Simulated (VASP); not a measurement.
# TcN2 (I4/mmm) in VASP: single point with PBEsol

Aim: the single point of TcN2 with PBEsol.

All numbers are computed with VASP 6.6.1; they aren't measurements. Logs are shortened: lines on timing, memory, paths and dates and some standing lists are left out, and cuts for length are marked.

### 1 The cell of the first run

The structure is tetragonal, space group I4/mmm (No. 139). The conventional cell has a = 3.529 Å, b = 3.529 Å, c = 4.692 Å, α = 90.00°, β = 90.00°, γ = 90.00°. Tc (site symmetry 4/mmm) has 8 N at 2.12 Å within 2.8 Å. Within 2.8 Å of N (site symmetry -4m2) lie 4 Tc at 2.12 Å and 6 N at 2.35 to 2.50 Å.

### 2 Single point, PBEsol

Input file INCAR:

```
  PREC = Accurate
  ENCUT = 600
  EDIFF = 1E-6
  ISMEAR = 1
  SIGMA = 0.1
  LREAL = False
  LASPH = True
  NELM = 120
  ALGO = Normal
  ISIF = 2
  LWAVE = False
  LCHARG = False
  GGA = PS
  NBANDS = 18
  GGA_COMPAT = False
```

Input file KPOINTS:

```
regular mesh
0
Gamma
  11 11 11
```

Input file POSCAR:

```
TcN2
1.0
    0.0000000000      2.4954916962      2.3457621944
    2.4954916962      0.0000000000      2.3457621944
    2.4954916962      2.4954916962      0.0000000000
Tc N
1 2
Direct
    0.0000000000      0.0000000000      0.0000000000
    0.7500000000      0.7500000000      0.7500000000
    0.2500000000      0.2500000000      0.2500000000
```

Potentials or basis: VASP PAW PBE potentials, release 64 (Tc_pv, N).

Started as:

```bash
$ cat potpaw_PBE.64/Tc_pv/POTCAR potpaw_PBE.64/N/POTCAR > POTCAR
$ mpirun -np 1 vasp_std > vasp.out
```

OUTCAR:

```text
PREC = Accurate
   ENCUT = 600
   EDIFF = 1E-6
   ISMEAR = 1
   LREAL = False
   LASPH = True
   NELM = 120
   ISIF = 2
   GGA = PS

 ion  position               nearest neighbor table
   1  0.000  0.000  0.000-   2 2.12   2 2.12   2 2.12   2 2.12   3 2.12   3 2.12   3 2.12   3 2.12

   2  0.750  0.750  0.750-   1 2.12   1 2.12   1 2.12   1 2.12
   3  0.250  0.250  0.250-   1 2.12   1 2.12   1 2.12   1 2.12

  LATTYP: Found a body centered tetragonal cell.
 ALAT       =     3.5291582016
 C/A-ratio  =     1.3293607486

  Lattice vectors:

 A1 = (   0.0000000000,  -2.4954916962,  -2.3457621944)
 A2 = (   0.0000000000,   2.4954916962,  -2.3457621944)
 A3 = (   2.4954916962,   0.0000000000,   2.3457621944)

Analysis of symmetry for initial positions (statically):
=====================================================================
 Subroutine PRICEL returns:
 Original cell was already a primitive cell.

 Routine SETGRP: Setting up the symmetry group for a
 body centered tetragonal supercell.

 Subroutine GETGRP returns: Found 16 space group operations
 (whereof 16 operations were pure point group operations)
 out of a pool of 16 trial point group operations.

The static configuration has the point symmetry D_4h.

Analysis of symmetry for dynamics (positions and initial velocities):
=====================================================================
 Subroutine PRICEL returns:
 Original cell was already a primitive cell.

 Routine SETGRP: Setting up the symmetry group for a
 body centered tetragonal supercell.

 Subroutine GETGRP returns: Found 16 space group operations
 (whereof 16 operations were pure point group operations)
 out of a pool of 16 trial point group operations.

The dynamic configuration has the point symmetry D_4h.

 Subroutine INISYM returns: Found 16 space group operations
 (whereof 16 operations are pure point group operations),
 and found     1 'primitive' translations

----------------------------------------------------------------------------------------

                                     Primitive cell

  volume of cell :      29.2164

  direct lattice vectors                    reciprocal lattice vectors
     0.000000000  2.495491696  2.345762194    -0.200361316  0.200361316  0.213150336
     2.495491696  0.000000000  2.345762194     0.200361316 -0.200361316  0.213150336
     2.495491696  2.495491696  0.000000000     0.200361316  0.200361316 -0.213150336

  length of vectors
     3.424920303  3.424920303  3.529158202     0.354573518  0.354573518  0.354573518

  position of ions in fractional coordinates (direct lattice)
     0.000000000  0.000000000  0.000000000
     0.750000000  0.750000000  0.750000000
     0.250000000  0.250000000  0.250000000

  ion indices of the primitive-cell ions
   primitive index   ion index
                 1           1
                 2           2
                 3           3

----------------------------------------------------------------------------------------

 KPOINTS: regular mesh

Automatic generation of k-mesh.
 Grid dimensions read from file:
 generate k-points for:   11   11   11

 Generating k-lattice:

  Cartesian coordinates                     Fractional coordinates (reciprocal lattice)
    -0.018214665  0.018214665  0.019377303     0.090909091  0.000000000  0.000000000
     0.018214665 -0.018214665  0.019377303     0.000000000  0.090909091  0.000000000
     0.018214665  0.018214665 -0.019377303    -0.000000000 -0.000000000  0.090909091

  Length of vectors
     0.032233956  0.032233956  0.032233956

  Shift w.r.t. Gamma in fractional coordinates (k-lattice)
     0.000000000  0.000000000  0.000000000

 Subroutine IBZKPT returns following result:
 ===========================================

 Found    126 irreducible k-points:

 Following reciprocal coordinates:
            Coordinates               Weight
  0.000000  0.000000  0.000000      1.000000
  0.090909 -0.000000  0.000000      8.000000
  0.181818 -0.000000  0.000000      8.000000
  0.272727 -0.000000  0.000000      8.000000
  0.363636 -0.000000  0.000000      8.000000
  0.454545  0.000000  0.000000      8.000000
[... 16 lines left out ...]
 -0.272727  0.181818  0.000000      8.000000
 -0.181818  0.181818  0.000000      4.000000
 [... further k-points ...]
   k-points           NKPTS =    126   k-points in BZ     NKDIM =    126   number of bands    NBANDS=     18
   number of dos      NEDOS =    301   number of ions     NIONS =      3
   total plane-waves  NPLWV =  21952
   dimension x,y,z NGX =    28 NGY =   28 NGZ =   28
   dimension x,y,z NGXF=    56 NGYF=   56 NGZF=   56
   ions per type =               1   2
   NGX,Y,Z   is equivalent  to a cutoff of  13.59, 13.59, 13.19 a.u.
   NGXF,Y,Z  is equivalent  to a cutoff of  27.18, 27.18, 26.38 a.u.
 SYSTEM =  unknown system
   PREC   = accura    normal or accurate (medium, high low for compatibility)
   ISTART =      0    job   : 0-new  1-cont  2-samecut
   ICHARG =      2    charge: 1-file 2-atom 10-const
   ISPIN  =      1    spin polarized calculation?
   LNONCOLLINEAR =      F non collinear calculations
   LSORBIT =      F    spin-orbit coupling
   LASPH  =      T    aspherical Exc in radial PAW
   ENCUT  =  600.0 eV  44.10 Ry    6.64 a.u.   6.84  6.84  7.05*2*pi/ulx,y,z
   NELM   =    120;   NELMIN=  2; NELMDL= -5     # of ELM steps
   EDIFF  = 0.1E-05   stopping-criterion for ELM
   LREAL  =      F    real-space projection
   EDIFFG = 0.1E-04   stopping-criterion for IOM
   NSW    =      0    number of steps for IOM
   IBRION =     -1    ionic relax: 0-MD 1-quasi-New 2-CG
   NFREE  =      0    steps in history (QN), initial steepest desc. (CG)
   ISIF   =      2    stress and relaxation
   ISYM   =      2    0-nonsym 1-usesym 2-fastsym
   POTIM  = 0.5000    time-step for ionic-motion
   TEBEG  =    0.0;   TEEND  =   0.0 temperature during run
   PSTRESS=    0.0 pullay stress
   NELECT =      23.0000    total number of electrons
   NUPDOWN=      -1.0000    fix difference up-down
   EMIN   =  10.00;   EMAX   =-10.00  energy-range for DOS
   EFERMI =   0.00;   METHOD = LEGACY
   ISMEAR =     1;   SIGMA  =   0.10  broadening in eV -4-tet -1-fermi 0-gaus
   EFERMI_NEDOS =   21; number of points for ismear=-14 and -15
   IALGO  =     38    algorithm
   IMIX   =      4    mixing-type and parameters
     AMIX     =   0.40;   BMIX     =  1.00
     AMIX_MAG =   1.60;   BMIX_MAG =  1.00
  volume/ion in A,a.u.               =       9.74        65.72
  Fermi-wavevector in a.u.,A,eV,Ry     =   1.511618  2.856544 31.089159  2.284989
  Thomas-Fermi vector in A             =   2.621651
   LORBIT       =      0    0 simple, 1 ext, 2 COOP (PROOUT), +10 PAW based schemes
   GGA     = PS    functional components
   LHFCALC =     F    Hartree Fock is set to
   AEXX    =    0.0000 exact exchange contribution
   IVDW    =     0    specifies the selected vdW correction
   LEPSILON=     F    determine dielectric tensor
   LRPA    =     F    only Hartree local field effects (RPA)
 non-spin polarized calculation
 Methfessel and Paxton  Order N= 1 SIGMA  =   0.10
  energy-cutoff  :      600.00
  volume of cell :       29.22
 maximum number of plane-waves:       996
   NGX = 13   NGY = 13   NGZ = 15

 number of electron      22.9999999 magnetization

 Free energy of the ion-electron system (eV)
  ---------------------------------------------------
  ext. energy  EPLUGINS =         0.00000000
  ---------------------------------------------------
  free energy    TOTEN  =       -26.51396781 eV

  energy without entropy =      -26.51402368  energy(sigma->0) =      -26.51398643

 E-fermi :   8.7806     XC(G=0): -13.0184

 val. band max:        8.7804147021   @ k =  -0.1818   0.3636   0.2727
 cond. band min:       8.7827570165   @ k =  -0.3636   0.4545   0.1818
 fundamental gap:      0.0023423144
 Fermi energy:         8.7806270542

 k-point     1 :       0.0000    0.0000    0.0000
  band No.  band energies     occupation
      1     -30.7917      2.00000
      2     -30.7917      2.00000
      3     -30.6280      2.00000
      4      -8.1859      2.00000
      5      -2.2677      2.00000
      6       1.6010      2.00000
[... 10 lines left out ...]
     17      17.6575      0.00000
     18      20.9483      0.00000

 k-point     2 :       0.0909   -0.0000    0.0000
  band No.  band energies     occupation
      1     -30.8010      2.00000
      2     -30.7941      2.00000
      3     -30.6339      2.00000
      4      -8.0586      2.00000
      5      -2.6114      2.00000
      6       1.7662      2.00000
[... 10 lines left out ...]
     17      17.8957      0.00000
     18      21.1900      0.00000

 k-point     3 :       0.1818   -0.0000    0.0000
  band No.  band energies     occupation
      1     -30.8276      2.00000
      2     -30.8006      2.00000
      3     -30.6478      2.00000
      4      -7.7001      2.00000
      5      -3.3081      2.00000
      6       2.0536      2.00000
[... 10 lines left out ...]
     17      18.5262      0.00000
     18      21.5567      0.00000

 k-point     4 :       0.2727   -0.0000    0.0000
  band No.  band energies     occupation
      1     -30.8655      2.00000
      2     -30.8091      2.00000
      3     -30.6626      2.00000
      4      -7.1828      2.00000
      5      -3.9921      2.00000
      6       2.4225      2.00000
[... 375 lines left out ...]
      4      -6.1467      2.00000
      5      -4.7032      2.00000
      6       2.2634      2.00000
[... 10 lines left out ...]
     17      19.4986      0.00000
     18      23.1947      0.00000

 k-point    23 :      -0.2727    0.1818    0.0000
  band No.  band energies     occupation
      1     -30.9003      2.00000
      2     -30.8175      2.00000
      3     -30.6900      2.00000
      4      -6.5824      2.00000
      5      -4.3631      2.00000
      6       2.1290      2.00000
[... 10 lines left out ...]
     17      19.7109      0.00000
     18      22.7550      0.00000

 k-point    24 :      -0.1818    0.1818    0.0000
  band No.  band energies     occupation
      1     -30.8770      2.00000
      2     -30.8085      2.00000
      3     -30.6697      2.00000
      4      -7.0673      2.00000
      5      -3.9583      2.00000
      6       2.0283      2.00000
[... 10 lines left out ...]
     17      19.4825      0.00000
     18      22.1550      0.00000

 [... further k-points ...]

------------------------ aborting loop because EDIFF is reached ----------------------------------------

  FORCE on cell =-STRESS in cart. coord.  units (eV):
  Direction    XX          YY          ZZ          XY          YZ          ZX
  --------------------------------------------------------------------------------------
  -------------------------------------------------------------------------------------
  Total       -2.8252785     -2.8252785     -2.9035582      0.0000000      0.0000000     -0.0000000
  in kB     -154.9336013   -154.9336013   -159.2263301      0.0000000      0.0000000     -0.0000000
  external PRESSURE =    -156.3645109 kB  Pullay stress =       0.0000000 kB

 VOLUME and BASIS-vectors are now :
 -----------------------------------------------------------------------------
  energy-cutoff  :      600.00
  volume of cell :       29.22
      direct lattice vectors                 reciprocal lattice vectors
     0.000000000  2.495491696  2.345762194    -0.200361316  0.200361316  0.213150336
     2.495491696  0.000000000  2.345762194     0.200361316 -0.200361316  0.213150336
     2.495491696  2.495491696  0.000000000     0.200361316  0.200361316 -0.213150336

 POSITION                                       TOTAL-FORCE (eV/Angst)
 -----------------------------------------------------------------------------------
      0.00000      0.00000      0.00000         0.000000     -0.000000      0.000000
      3.74324      3.74324      3.51864        -0.000000     -0.000000     -0.000000
      1.24775      1.24775      1.17288         0.000000      0.000000      0.000000
 -----------------------------------------------------------------------------------
    total drift:                               -0.000000     -0.000000      0.000000

  FREE ENERGIE OF THE ION-ELECTRON SYSTEM (eV)
  ---------------------------------------------------
  free  energy   TOTEN  =       -26.5139678118 eV

  energy  without entropy=      -26.5140236770  energy(sigma->0) =      -26.51398643
```

Run time: 85 s. Hardware: 1 thread of Intel Xeon (Emerald Rapids), shared host; peak memory 0.21 GiB.

Results:

| Quantity | Value |
| --- | --- |
| Free energy | -26.5140 eV |
| Pressure | -15.6 GPa |
| Band gap on the k mesh | zero (an odd number of electrons rules out a gap without spin polarisation) |

Caveat: the cell stands under tension; the PAW data sets were made with another functional, which shifts forces and pressure a little; an odd number of electrons without spin polarisation forces a metal; a magnetic or distorted state may lie lower.
